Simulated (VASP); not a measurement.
# Mg6ZrN (Pm-3m) in VASP: single point with PBE

Aim: the single point of Mg6ZrN with PBE.

Program: VASP 6.6.1. These are calculated values, not measurements. Logs are shortened: lines on timing, memory, paths and dates and some standing lists are left out, and cuts for length are marked.

## 1. The cell of the first run

Symmetry: Pm-3m, No. 221, cubic system. Conventional cell: a = 6.766 Å, b = 6.766 Å, c = 6.766 Å, α = 90.00°, β = 90.00°, γ = 90.00°. Mg (site symmetry 4mm) has 1 N at 2.09 Å and 1 Mg at 2.58 Å within 2.8 Å. Within 2.8 Å of N (site symmetry m-3m) lie 6 Mg at 2.09 Å.

The cell was generated, and may not be a known phase.

## 2. Single point, PBE

INCAR

```
SYSTEM = Mg6ZrN
  PREC = Accurate
  ENCUT = 600
  EDIFF = 1E-6
  ISMEAR = 0
  SIGMA = 0.2
  LREAL = .False.
  LASPH = .True.
  NELM = 120
  ALGO = Normal
  ISIF = 2
  LWAVE = .False.
  LCHARG = .False.
  GGA = PE
  NBANDS = 24
  GGA_COMPAT = .False.
```

KPOINTS

```
regular mesh
0
Gamma
  3 3 3
  0 0 0
```

POSCAR

```
Mg6ZrN
1.0
    6.7663722297      0.0000000000      0.0000000000
    0.0000000000      6.7663722297      0.0000000000
    0.0000000000      0.0000000000      6.7663722297
Mg Zr N
6 1 1
Direct
    0.8093218249      0.5000000000      0.5000000000
    0.1906781751      0.5000000000      0.5000000000
    0.5000000000      0.8093218249      0.5000000000
    0.5000000000      0.1906781751      0.5000000000
    0.5000000000      0.5000000000      0.8093218249
    0.5000000000      0.5000000000      0.1906781751
    0.0000000000      0.0000000000      0.0000000000
    0.5000000000      0.5000000000      0.5000000000
```

Potentials or basis: VASP PAW PBE potentials, release 64 (Mg, Zr_sv, N).

On the command line:

```bash
$ cat potpaw_PBE.64/Mg/POTCAR potpaw_PBE.64/Zr_sv/POTCAR potpaw_PBE.64/N/POTCAR > POTCAR
$ mpirun -np 1 vasp_std > vasp.out
```

OUTCAR:

```text
SYSTEM = Mg6ZrN
   PREC = Accurate
   ENCUT = 600
   EDIFF = 1E-6
   ISMEAR = 0
   LREAL = .False.
   LASPH = .True.
   NELM = 120
   ISIF = 2
   GGA = PE

 ion  position               nearest neighbor table
   1  0.809  0.500  0.500-   8 2.09   2 2.58   4 2.96   5 2.96   6 2.96   3 2.96
   2  0.191  0.500  0.500-   8 2.09   1 2.58   4 2.96   5 2.96   6 2.96   3 2.96
   3  0.500  0.809  0.500-   8 2.09   4 2.58   1 2.96   5 2.96   6 2.96   2 2.96
   4  0.500  0.191  0.500-   8 2.09   3 2.58   1 2.96   5 2.96   6 2.96   2 2.96
   5  0.500  0.500  0.809-   8 2.09   6 2.58   3 2.96   4 2.96   1 2.96   2 2.96
   6  0.500  0.500  0.191-   8 2.09   5 2.58   3 2.96   4 2.96   1 2.96   2 2.96
   7  0.000  0.000  0.000-
   8  0.500  0.500  0.500-   1 2.09   2 2.09   3 2.09   4 2.09   5 2.09   6 2.09

  LATTYP: Found a simple cubic cell.
 ALAT       =     6.7663722297

  Lattice vectors:

 A1 = (   6.7663722297,   0.0000000000,   0.0000000000)
 A2 = (   0.0000000000,   6.7663722297,   0.0000000000)
 A3 = (   0.0000000000,   0.0000000000,   6.7663722297)

Analysis of symmetry for initial positions (statically):
=====================================================================
 Subroutine PRICEL returns:
 Original cell was already a primitive cell.

 Routine SETGRP: Setting up the symmetry group for a
 simple cubic supercell.

 Subroutine GETGRP returns: Found 48 space group operations
 (whereof 48 operations were pure point group operations)
 out of a pool of 48 trial point group operations.

The static configuration has the point symmetry O_h .

Analysis of symmetry for dynamics (positions and initial velocities):
=====================================================================
 Subroutine PRICEL returns:
 Original cell was already a primitive cell.

 Routine SETGRP: Setting up the symmetry group for a
 simple cubic supercell.

 Subroutine GETGRP returns: Found 48 space group operations
 (whereof 48 operations were pure point group operations)
 out of a pool of 48 trial point group operations.

The dynamic configuration has the point symmetry O_h .

 Subroutine INISYM returns: Found 48 space group operations
 (whereof 48 operations are pure point group operations),
 and found     1 'primitive' translations

----------------------------------------------------------------------------------------

                                     Primitive cell

  volume of cell :     309.7902

  direct lattice vectors                    reciprocal lattice vectors
     6.766372230  0.000000000  0.000000000     0.147789682  0.000000000  0.000000000
     0.000000000  6.766372230  0.000000000     0.000000000  0.147789682  0.000000000
     0.000000000  0.000000000  6.766372230     0.000000000  0.000000000  0.147789682

  length of vectors
     6.766372230  6.766372230  6.766372230     0.147789682  0.147789682  0.147789682

  position of ions in fractional coordinates (direct lattice)
     0.809321825  0.500000000  0.500000000
     0.190678175  0.500000000  0.500000000
     0.500000000  0.809321825  0.500000000
     0.500000000  0.190678175  0.500000000
     0.500000000  0.500000000  0.809321825
     0.500000000  0.500000000  0.190678175
     0.000000000  0.000000000  0.000000000
     0.500000000  0.500000000  0.500000000

  ion indices of the primitive-cell ions
   primitive index   ion index
                 1           1
                 2           2
                 3           3
                 4           4
                 5           5
                 6           6
                 7           7
                 8           8

----------------------------------------------------------------------------------------

 KPOINTS: regular mesh

Automatic generation of k-mesh.
 Grid dimensions read from file:
 generate k-points for:    3    3    3

 Generating k-lattice:

  Cartesian coordinates                     Fractional coordinates (reciprocal lattice)
     0.049263227  0.000000000  0.000000000     0.333333333  0.000000000  0.000000000
     0.000000000  0.049263227  0.000000000     0.000000000  0.333333333  0.000000000
     0.000000000  0.000000000  0.049263227     0.000000000  0.000000000  0.333333333

  Length of vectors
     0.049263227  0.049263227  0.049263227

  Shift w.r.t. Gamma in fractional coordinates (k-lattice)
     0.000000000  0.000000000  0.000000000

 Subroutine IBZKPT returns following result:
 ===========================================

 Found      4 irreducible k-points:

 Following reciprocal coordinates:
            Coordinates               Weight
  0.000000  0.000000  0.000000      1.000000
  0.333333  0.000000  0.000000      6.000000
  0.333333  0.333333  0.000000     12.000000
  0.333333  0.333333  0.333333      8.000000
   k-points           NKPTS =      4   k-points in BZ     NKDIM =      4   number of bands    NBANDS=     24
   number of dos      NEDOS =    301   number of ions     NIONS =      8
   total plane-waves  NPLWV = 157464
   dimension x,y,z NGX =    54 NGY =   54 NGZ =   54
   dimension x,y,z NGXF=   108 NGYF=  108 NGZF=  108
   ions per type =               6   1   1
   NGX,Y,Z   is equivalent  to a cutoff of  13.27, 13.27, 13.27 a.u.
   NGXF,Y,Z  is equivalent  to a cutoff of  26.53, 26.53, 26.53 a.u.
 SYSTEM =  Mg6ZrN
   PREC   = accura    normal or accurate (medium, high low for compatibility)
   ISTART =      0    job   : 0-new  1-cont  2-samecut
   ICHARG =      2    charge: 1-file 2-atom 10-const
   ISPIN  =      1    spin polarized calculation?
   LNONCOLLINEAR =      F non collinear calculations
   LSORBIT =      F    spin-orbit coupling
   LASPH  =      T    aspherical Exc in radial PAW
   ENCUT  =  600.0 eV  44.10 Ry    6.64 a.u.  13.51 13.51 13.51*2*pi/ulx,y,z
   NELM   =    120;   NELMIN=  2; NELMDL= -5     # of ELM steps
   EDIFF  = 0.1E-05   stopping-criterion for ELM
   LREAL  =      F    real-space projection
   EDIFFG = 0.1E-04   stopping-criterion for IOM
   NSW    =      0    number of steps for IOM
   IBRION =     -1    ionic relax: 0-MD 1-quasi-New 2-CG
   NFREE  =      0    steps in history (QN), initial steepest desc. (CG)
   ISIF   =      2    stress and relaxation
   ISYM   =      2    0-nonsym 1-usesym 2-fastsym
   POTIM  = 0.5000    time-step for ionic-motion
   TEBEG  =    0.0;   TEEND  =   0.0 temperature during run
   PSTRESS=    0.0 pullay stress
   NELECT =      29.0000    total number of electrons
   NUPDOWN=      -1.0000    fix difference up-down
   EMIN   =  10.00;   EMAX   =-10.00  energy-range for DOS
   EFERMI =   0.00;   METHOD = LEGACY
   ISMEAR =     0;   SIGMA  =   0.20  broadening in eV -4-tet -1-fermi 0-gaus
   EFERMI_NEDOS =   21; number of points for ismear=-14 and -15
   IALGO  =     38    algorithm
   IMIX   =      4    mixing-type and parameters
     AMIX     =   0.40;   BMIX     =  1.00
     AMIX_MAG =   1.60;   BMIX_MAG =  1.00
  volume/ion in A,a.u.               =      38.72       261.32
  Fermi-wavevector in a.u.,A,eV,Ry     =   0.743336  1.404701  7.517870  0.552548
  Thomas-Fermi vector in A             =   1.838427
   LORBIT       =      0    0 simple, 1 ext, 2 COOP (PROOUT), +10 PAW based schemes
   GGA     = PE    functional components
   LHFCALC =     F    Hartree Fock is set to
   AEXX    =    0.0000 exact exchange contribution
   IVDW    =     0    specifies the selected vdW correction
   LEPSILON=     F    determine dielectric tensor
   LRPA    =     F    only Hartree local field effects (RPA)
 non-spin polarized calculation
 Gauss-broadening in eV      SIGMA  =   0.20
  energy-cutoff  :      600.00
  volume of cell :      309.79
 maximum number of plane-waves:     10395
 NGX is ok and might be reduce to    54

 number of electron      29.0000002 magnetization

 Free energy of the ion-electron system (eV)
  ---------------------------------------------------
  ext. energy  EPLUGINS =         0.00000000
  ---------------------------------------------------
  free energy    TOTEN  =       -17.02341091 eV

  energy without entropy =      -16.78025364  energy(sigma->0) =      -16.90183227

 E-fermi :   0.5426     XC(G=0):  -6.7689

 val. band max:        0.4666484293   @ k =   0.3333   0.3333   0.0000
 cond. band min:       0.6143892593   @ k =   0.0000   0.0000   0.0000
 fundamental gap:      0.1477408300
 Fermi energy:         0.5425798948

 k-point     1 :       0.0000    0.0000    0.0000
  band No.  band energies     occupation
      1     -50.2078      2.00000
      2     -28.1527      2.00000
      3     -28.1527      2.00000
      4     -28.1527      2.00000
      5     -14.6885      2.00000
      6      -4.6749      2.00000
[... 16 lines left out ...]
     23       2.1986      0.00000
     24       2.9039      0.00000

 k-point     2 :       0.3333    0.0000    0.0000
  band No.  band energies     occupation
      1     -50.2078      2.00000
      2     -28.1527      2.00000
      3     -28.1527      2.00000
      4     -28.1527      2.00000
      5     -14.6869      2.00000
      6      -4.8558      2.00000
[... 16 lines left out ...]
     23       2.1150      0.00000
     24       2.7147      0.00000

 k-point     3 :       0.3333    0.3333    0.0000
  band No.  band energies     occupation
      1     -50.2078      2.00000
      2     -28.1527      2.00000
      3     -28.1527      2.00000
      4     -28.1527      2.00000
      5     -14.6852      2.00000
      6      -4.8431      2.00000
[... 16 lines left out ...]
     23       2.0485      0.00000
     24       2.6666      0.00000

 k-point     4 :       0.3333    0.3333    0.3333
  band No.  band energies     occupation
      1     -50.2078      2.00000
      2     -28.1527      2.00000
      3     -28.1527      2.00000
      4     -28.1527      2.00000
      5     -14.6836      2.00000
      6      -4.8311      2.00000
[... 16 lines left out ...]
     23       2.7267      0.00000
     24       3.1867      0.00000

------------------------ aborting loop because EDIFF is reached ----------------------------------------

  FORCE on cell =-STRESS in cart. coord.  units (eV):
  Direction    XX          YY          ZZ          XY          YZ          ZX
  --------------------------------------------------------------------------------------
  -------------------------------------------------------------------------------------
  Total       -0.0756769     -0.0756769     -0.0756769      0.0000000      0.0000000     -0.0000000
  in kB       -0.3913868     -0.3913868     -0.3913868      0.0000000      0.0000000     -0.0000000
  external PRESSURE =      -0.3913868 kB  Pullay stress =       0.0000000 kB

 VOLUME and BASIS-vectors are now :
 -----------------------------------------------------------------------------
  energy-cutoff  :      600.00
  volume of cell :      309.79
      direct lattice vectors                 reciprocal lattice vectors
     6.766372230  0.000000000  0.000000000     0.147789682  0.000000000  0.000000000
     0.000000000  6.766372230  0.000000000     0.000000000  0.147789682  0.000000000
     0.000000000  0.000000000  6.766372230     0.000000000  0.000000000  0.147789682

 POSITION                                       TOTAL-FORCE (eV/Angst)
 -----------------------------------------------------------------------------------
      5.47617      3.38319      3.38319         0.003305     -0.000000     -0.000000
      1.29020      3.38319      3.38319        -0.003305     -0.000000     -0.000000
      3.38319      5.47617      3.38319         0.000000      0.003305     -0.000000
      3.38319      1.29020      3.38319         0.000000     -0.003305     -0.000000
      3.38319      3.38319      5.47617         0.000000     -0.000000      0.003305
      3.38319      3.38319      1.29020         0.000000     -0.000000     -0.003305
      0.00000      0.00000      0.00000         0.000000     -0.000000     -0.000000
      3.38319      3.38319      3.38319         0.000000     -0.000000     -0.000000
 -----------------------------------------------------------------------------------
    total drift:                                0.000000     -0.000000      0.000000

  FREE ENERGIE OF THE ION-ELECTRON SYSTEM (eV)
  ---------------------------------------------------
  free  energy   TOTEN  =       -17.0234109075 eV

  energy  without entropy=      -16.7802536419  energy(sigma->0) =      -16.90183227
```

Run time: 82 s. Hardware: 1 thread of Intel Xeon 8481C, shared host; peak memory 0.42 GiB.

What came out:

* Free energy: -17.0234 eV
* Pressure: 0.0 GPa
* Largest force: 0.003 eV/Å
* Band gap on the k mesh: zero (an odd number of electrons rules out a gap without spin polarisation)

Forces in eV/Å, atoms in the order of the input:
```
Mg   0.003  0.000  0.000
Mg  -0.003  0.000  0.000
Mg   0.000  0.003  0.000
Mg   0.000 -0.003  0.000
Mg   0.000  0.000  0.003
Mg   0.000  0.000 -0.003
Zr   0.000  0.000  0.000
N    0.000  0.000  0.000
```

Levels at points of the mesh, in eV from the Fermi level:
```tsv
k point	band 12	band 13	band 14	band 15	band 16	band 17
(0.00, 0.00, 0.00)	0.07	0.09	0.09	0.09	0.14	0.14
```

The gap in the log of VASP goes by the Fermi energy; the results here count the filled bands.